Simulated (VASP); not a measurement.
# Si in VASP: further runs

Runs on Si. Level: PBE. Tasks: single point.

Everything below comes from runs of VASP 6.6.1. Logs are shortened: lines on timing, memory, paths and dates and some standing lists are left out, and cuts for length are marked.

### Step 1. The cell of the first run

The typed cell holds 4 atoms: a = 4.516 Å, b = 4.516 Å, c = 3.421 Å, α = 90.00°, β = 90.00°, γ = 111.98°.

The cell was generated, and may not be a known phase.

### Step 2. Single point, PBE

The input, INCAR:

```
SYSTEM = Si
  PREC = Accurate
  ENCUT = 500
  EDIFF = 1E-6
  ISMEAR = 0
  SIGMA = 0.1
  LREAL = .False.
  LASPH = .True.
  NELM = 120
  ALGO = Normal
  ISIF = 2
  LWAVE = .False.
  LCHARG = .True.
  GGA = PE
  LELF = .True.
  LVHAR = .True.
  NBANDS = 16
  GGA_COMPAT = .False.
```

The input, KPOINTS:

```
regular mesh
0
Gamma
  6 6 4
  0 0 0
```

The input, POSCAR:

```
Si
1.0
    2.5259729154     -3.7437244993      0.0000000000
    2.5259729154      3.7437244993      0.0000000000
    0.0000000000      0.0000000000      3.4210878584
Si
4
Direct
    0.7500000000      0.2500000000      0.4998008132
    0.2500000000      0.7500000000      0.5001991868
    0.0000000000      0.0000000000      0.0000000000
    0.5000000000      0.5000000000      0.0000000000
```

Potentials or basis: VASP PAW PBE potentials, release 64 (Si).

On the command line:

```bash
$ cat potpaw_PBE.64/Si/POTCAR > POTCAR
$ mpirun -np 1 vasp_std > vasp.out
```

OUTCAR:

```text
SYSTEM = Si
   PREC = Accurate
   ENCUT = 500
   EDIFF = 1E-6
   ISMEAR = 0
   LREAL = .False.
   LASPH = .True.
   NELM = 120
   ISIF = 2
   GGA = PE

 ion  position               nearest neighbor table
   1  0.750  0.250  0.500-   2 2.53   2 2.53   4 2.54   3 2.54   3 2.54   4 2.54
   2  0.250  0.750  0.500-   1 2.53   1 2.53   4 2.54   3 2.54   4 2.54   3 2.54
   3  0.000  0.000  0.000-   4 2.53   4 2.53   1 2.54   2 2.54   1 2.54   2 2.54
   4  0.500  0.500  0.000-   3 2.53   3 2.53   1 2.54   2 2.54   1 2.54   2 2.54

  LATTYP: Found a base centered orthorhombic cell.
 ALAT       =     5.0519458308
 B/A-ratio  =     1.4820920986
 C/A-ratio  =     0.6771822131

  Lattice vectors:

 A1 = (   2.5259729154,  -3.7437244993,   0.0000000000)
 A2 = (   2.5259729154,   3.7437244993,   0.0000000000)
 A3 = (   0.0000000000,   0.0000000000,   3.4210878584)

Analysis of symmetry for initial positions (statically):
=====================================================================
 Subroutine PRICEL returns:
 Original cell was already a primitive cell.

 Routine SETGRP: Setting up the symmetry group for a
 base centered orthorhombic supercell.

 Subroutine GETGRP returns: Found  8 space group operations
 (whereof  4 operations were pure point group operations)
 out of a pool of  8 trial point group operations.

The static configuration has the point symmetry C_2h.
 The point group associated with its full space group is D_2h.

Analysis of symmetry for dynamics (positions and initial velocities):
=====================================================================
 Subroutine PRICEL returns:
 Original cell was already a primitive cell.

 Routine SETGRP: Setting up the symmetry group for a
 base centered orthorhombic supercell.

 Subroutine GETGRP returns: Found  8 space group operations
 (whereof  4 operations were pure point group operations)
 out of a pool of  8 trial point group operations.

The dynamic configuration has the point symmetry C_2h.
 The point group associated with its full space group is D_2h.

 Subroutine INISYM returns: Found  8 space group operations
 (whereof  4 operations are pure point group operations),
 and found     1 'primitive' translations

----------------------------------------------------------------------------------------

                                     Primitive cell

  volume of cell :      64.7034

  direct lattice vectors                    reciprocal lattice vectors
     2.525972915 -3.743724499  0.000000000     0.197943532 -0.133556836  0.000000000
     2.525972915  3.743724499  0.000000000     0.197943532  0.133556836  0.000000000
[... 91 lines left out ...]
   EDIFFG = 0.1E-04   stopping-criterion for IOM
   NSW    =      0    number of steps for IOM
   IBRION =     -1    ionic relax: 0-MD 1-quasi-New 2-CG
   NFREE  =      0    steps in history (QN), initial steepest desc. (CG)
   ISIF   =      2    stress and relaxation
   ISYM   =      2    0-nonsym 1-usesym 2-fastsym
   POTIM  = 0.5000    time-step for ionic-motion
   TEBEG  =    0.0;   TEEND  =   0.0 temperature during run
   PSTRESS=    0.0 pullay stress
   NELECT =      16.0000    total number of electrons
   NUPDOWN=      -1.0000    fix difference up-down
   EMIN   =  10.00;   EMAX   =-10.00  energy-range for DOS
   EFERMI =   0.00;   METHOD = LEGACY
   ISMEAR =     0;   SIGMA  =   0.10  broadening in eV -4-tet -1-fermi 0-gaus
   EFERMI_NEDOS =   21; number of points for ismear=-14 and -15
   IALGO  =     38    algorithm
   IMIX   =      4    mixing-type and parameters
     AMIX     =   0.40;   BMIX     =  1.00
     AMIX_MAG =   1.60;   BMIX_MAG =  1.00
  volume/ion in A,a.u.               =      16.18       109.16
  Fermi-wavevector in a.u.,A,eV,Ry     =   1.027557  1.941801 14.366028  1.055873
  Thomas-Fermi vector in A             =   2.161508
   LORBIT       =      0    0 simple, 1 ext, 2 COOP (PROOUT), +10 PAW based schemes
   GGA     = PE    functional components
   LHFCALC =     F    Hartree Fock is set to
   AEXX    =    0.0000 exact exchange contribution
   IVDW    =     0    specifies the selected vdW correction
   LEPSILON=     F    determine dielectric tensor
   LRPA    =     F    only Hartree local field effects (RPA)
 non-spin polarized calculation
 Gauss-broadening in eV      SIGMA  =   0.10
  energy-cutoff  :      500.00
  volume of cell :       64.70
 maximum number of plane-waves:      1664
 NGX is ok and might be reduce to    36

 number of electron      15.9999999 magnetization

 Free energy of the ion-electron system (eV)
  ---------------------------------------------------
  ext. energy  EPLUGINS =         0.00000000
  ---------------------------------------------------
  free energy    TOTEN  =       -20.23616908 eV

  energy without entropy =      -20.23322828  energy(sigma->0) =      -20.23469868

 E-fermi :   8.2522     XC(G=0): -10.6241

 val. band max:        8.1500112540   @ k =  -0.3333   0.1667   0.2500
 cond. band min:       8.3469450254   @ k =   0.3333   0.3333   0.0000
 fundamental gap:      0.1969337714
 Fermi energy:         8.2521978616

 k-point     1 :       0.0000    0.0000    0.0000
  band No.  band energies     occupation
      1      -4.9159      2.00000
      2       2.2065      2.00000
      3       2.2065      2.00000
      4       4.0550      2.00000
      5       4.0550      2.00000
      6       4.5883      2.00000
[... 433 lines left out ...]
      3      -0.4061      2.00000
      4       3.7227      2.00000
      5       4.0118      2.00000
      6       5.2238      2.00000
[... 8 lines left out ...]
     15      15.9351      0.00000
     16      16.9160      0.00000

 [... further k-points ...]
[... 5 lines left out ...]
  --------------------------------------------------------------------------------------
  -------------------------------------------------------------------------------------
  Total       -0.0134590     -0.0413459      0.0008628      0.0000000      0.0000000      0.0000000
  in kB       -0.3332698     -1.0238029      0.0213634      0.0000000      0.0000000      0.0000000
  external PRESSURE =      -0.4452364 kB  Pullay stress =       0.0000000 kB

 VOLUME and BASIS-vectors are now :
 -----------------------------------------------------------------------------
  energy-cutoff  :      500.00
  volume of cell :       64.70
      direct lattice vectors                 reciprocal lattice vectors
     2.525972915 -3.743724499  0.000000000     0.197943532 -0.133556836  0.000000000
     2.525972915  3.743724499  0.000000000     0.197943532  0.133556836  0.000000000
     0.000000000  0.000000000  3.421087858     0.000000000  0.000000000  0.292304682

 POSITION                                       TOTAL-FORCE (eV/Angst)
 -----------------------------------------------------------------------------------
      2.52597     -1.87186      1.70986        -0.000000      0.000000      0.001691
      2.52597      1.87186      1.71123         0.000000      0.000000     -0.001691
      0.00000      0.00000      0.00000         0.000000     -0.000000     -0.000000
      2.52597      0.00000      0.00000         0.000000      0.000000     -0.000000
 -----------------------------------------------------------------------------------
    total drift:                                0.000000     -0.000000      0.000000

  FREE ENERGIE OF THE ION-ELECTRON SYSTEM (eV)
  ---------------------------------------------------
  free  energy   TOTEN  =       -20.2361690837 eV

  energy  without entropy=      -20.2332282807  energy(sigma->0) =      -20.23469868
```

OSZICAR:

```text
N       E                     dE             d eps       ncg     rms          rms(c)
DAV:   1     0.179246620564E+02    0.17925E+02   -0.58610E+03  1248   0.790E+02
DAV:   2    -0.190650333488E+02   -0.36990E+02   -0.33633E+02  1688   0.116E+02
DAV:   3    -0.202251964436E+02   -0.11602E+01   -0.11524E+01  1704   0.180E+01
DAV:   4    -0.202331395969E+02   -0.79432E-02   -0.79423E-02  1560   0.197E+00
DAV:   5    -0.202332123387E+02   -0.72742E-04   -0.72739E-04  1672   0.168E-01    0.534E+00
DAV:   6    -0.202345438166E+02   -0.13315E-02   -0.30547E-03  1584   0.350E-01    0.309E+00
DAV:   7    -0.202358832114E+02   -0.13394E-02   -0.82284E-03  1440   0.563E-01    0.241E-01
DAV:   8    -0.202361641647E+02   -0.28095E-03   -0.33529E-04  1688   0.124E-01    0.428E-02
DAV:   9    -0.202361694193E+02   -0.52546E-05   -0.55887E-06  1592   0.137E-02    0.539E-03
DAV:  10    -0.202361690837E+02    0.33559E-06   -0.98075E-07  1304   0.644E-03
   1 F= -.20236169E+02 E0= -.20234699E+02  d E =-.294080E-02
```

stdout:

```text
POSCAR found type information on POSCAR Si
 POSCAR found :  1 types and       4 ions
 scaLAPACK will be used
 LDA part: xc-table for (Slater+PW92), standard interpolation
 POSCAR, INCAR and KPOINTS ok, starting setup
 FFT: planning ... GRIDC
 FFT: planning ... GRID_SOFT
 FFT: planning ... GRID
 WAVECAR not read
 entering main loop
```

Run time: 26 s. Hardware: 1 thread of Intel Xeon (Emerald Rapids), shared host; peak memory 0.18 GiB.

Results:

- Free energy: -20.2362 eV
- Pressure: 0.0 GPa
- Band gap on the k mesh: zero (bands 8 and 9 overlap by 2.33 eV)

Stress tensor (GPa, compression positive):
```
-0.03  0.00  0.00
 0.00 -0.10  0.00
 0.00  0.00  0.00
```

Caveat: the k points lie up to 0.46 Å⁻¹ apart, too coarse for converged energies and pressures of a metal.

### Step 3. Single point, PBE

The input, INCAR:

```
SYSTEM = Si
PREC = Accurate
ENCUT = 500
EDIFF = 1E-6
ISMEAR = 0
SIGMA = 0.1
LREAL = .False.
LASPH = .True.
NELM = 120
ALGO = Normal
ISIF = 2
LWAVE = .False.
LCHARG = .False.
GGA = PE
NBANDS = 8
GGA_COMPAT = .False.
```

The input, KPOINTS:

```
regular mesh
0
Gamma
  6 6 6
  0 0 0
```

The input, POSCAR:

```
Si
1.0
    1.7208036714     -1.8481098056      0.0000000000
    1.7208036714      1.8481098056      0.0000000000
    0.0000000000      0.0000000000      2.5299392827
Si
1
Direct
    0.0000000000      0.0000000000      0.0000000000
```

Potentials or basis: VASP PAW PBE potentials, release 64 (Si).

On the command line:

```bash
$ cat potpaw_PBE.64/Si/POTCAR > POTCAR
$ mpirun -np 1 vasp_std > vasp.out
```

OUTCAR:

```text
SYSTEM = Si
   PREC = Accurate
   ENCUT = 500
   EDIFF = 1E-6
   ISMEAR = 0
   LREAL = .False.
   LASPH = .True.
   NELM = 120
   ISIF = 2
   GGA = PE

 ion  position               nearest neighbor table
   1  0.000  0.000  0.000-

  LATTYP: Found a base centered orthorhombic cell.
 ALAT       =     3.4416073428
 B/A-ratio  =     1.0739806268
 C/A-ratio  =     0.7351039880

  Lattice vectors:

 A1 = (   1.7208036714,  -1.8481098056,   0.0000000000)
 A2 = (   1.7208036714,   1.8481098056,   0.0000000000)
 A3 = (   0.0000000000,   0.0000000000,   2.5299392827)

Analysis of symmetry for initial positions (statically):
=====================================================================
 Subroutine PRICEL returns:
 Original cell was already a primitive cell.

 Routine SETGRP: Setting up the symmetry group for a
 base centered orthorhombic supercell.

 Subroutine GETGRP returns: Found  8 space group operations
 (whereof  8 operations were pure point group operations)
 out of a pool of  8 trial point group operations.

The static configuration has the point symmetry D_2h.

Analysis of symmetry for dynamics (positions and initial velocities):
[... 153 lines left out ...]
  free energy    TOTEN  =        -5.10241696 eV

  energy without entropy =       -5.09972064  energy(sigma->0) =       -5.10106880

 E-fermi :   8.5121     XC(G=0): -10.6476

 val. band max:        8.2618044266   @ k =   0.5000   0.5000   0.5000
 cond. band min:       8.5579020033   @ k =   0.3333   0.1667   0.3333
 fundamental gap:      0.2960975767
 Fermi energy:         8.5120756346

 k-point     1 :       0.0000    0.0000    0.0000
  band No.  band energies     occupation
      1      -4.9031      2.00000
      2      15.7663      0.00000
      3      15.8928      0.00000
      4      15.9479      0.00000
      5      15.9789      0.00000
      6      16.3762      0.00000
      7      24.0790      0.00000
      8      32.6434      0.00000
[... 243 lines left out ...]
 k-point    24 :       0.5000    0.3333    0.1667
  band No.  band energies     occupation
      1       2.6828      2.00000
      2       4.6403      2.00000
      3       9.4432      0.00000
      4      13.3795      0.00000
      5      17.2560      0.00000
      6      19.8124      0.00000
      7      23.8145      0.00000
      8      29.4591      0.00000

 [... further k-points ...]
[... 5 lines left out ...]
  --------------------------------------------------------------------------------------
  -------------------------------------------------------------------------------------
  Total       -0.0122745     -0.0082494     -0.0019698      0.0000000      0.0000000      0.0000000
  in kB       -1.2221241     -0.8213615     -0.1961214      0.0000000      0.0000000      0.0000000
  external PRESSURE =      -0.7465357 kB  Pullay stress =       0.0000000 kB

 VOLUME and BASIS-vectors are now :
 -----------------------------------------------------------------------------
  energy-cutoff  :      500.00
  volume of cell :       16.09
      direct lattice vectors                 reciprocal lattice vectors
     1.720803671 -1.848109806  0.000000000     0.290561909 -0.270546695  0.000000000
     1.720803671  1.848109806  0.000000000     0.290561909  0.270546695  0.000000000
     0.000000000  0.000000000  2.529939283     0.000000000  0.000000000  0.395266403

 POSITION                                       TOTAL-FORCE (eV/Angst)
 -----------------------------------------------------------------------------------
      0.00000      0.00000      0.00000        -0.000000     -0.000000      0.000000
 -----------------------------------------------------------------------------------
    total drift:                                0.000000      0.000000      0.000000

  FREE ENERGIE OF THE ION-ELECTRON SYSTEM (eV)
  ---------------------------------------------------
  free  energy   TOTEN  =        -5.1024169636 eV

  energy  without entropy=       -5.0997206428  energy(sigma->0) =       -5.10106880
```

OSZICAR:

```text
N       E                     dE             d eps       ncg     rms          rms(c)
DAV:   1    -0.226413782904E+01   -0.22641E+01   -0.18080E+03   928   0.370E+02
DAV:   2    -0.508270234613E+01   -0.28186E+01   -0.27357E+01  1208   0.310E+01
DAV:   3    -0.510198862140E+01   -0.19286E-01   -0.19155E-01   928   0.262E+00
DAV:   4    -0.510202398581E+01   -0.35364E-04   -0.35365E-04  1312   0.120E-01
DAV:   5    -0.510202403232E+01   -0.46517E-07   -0.46713E-07   944   0.222E-03    0.270E+00
DAV:   6    -0.510217599668E+01   -0.15196E-03   -0.95354E-04  1032   0.177E-01    0.156E+00
DAV:   7    -0.510237010328E+01   -0.19411E-03   -0.25881E-03  1016   0.290E-01    0.150E-01
DAV:   8    -0.510241618512E+01   -0.46082E-04   -0.68204E-05  1160   0.530E-02    0.235E-02
DAV:   9    -0.510241696362E+01   -0.77851E-06   -0.15028E-06  1072   0.754E-03
   1 F= -.51024170E+01 E0= -.51010688E+01  d E =-.269632E-02
```

stdout:

```text
POSCAR found type information on POSCAR Si
 POSCAR found :  1 types and       1 ions
 scaLAPACK will be used
 LDA part: xc-table for (Slater+PW92), standard interpolation
 POSCAR, INCAR and KPOINTS ok, starting setup
 FFT: planning ... GRIDC
 FFT: planning ... GRID_SOFT
 FFT: planning ... GRID
 WAVECAR not read
 entering main loop
```

It took 6.8 s on 1 thread of Intel Xeon (Emerald Rapids), shared host; peak memory 0.11 GiB.

Results:

```yaml
Free_energy: -5.1024 eV
Pressure: -0.1 GPa
Band_gap_on_the_k_mesh: zero (bands 2 and 3 overlap by 10.30 eV)
```

Caveat: the k points lie up to 0.42 Å⁻¹ apart, too coarse for converged energies and pressures of a metal.

The gap in the log of VASP goes by the Fermi energy; the results here count the filled bands.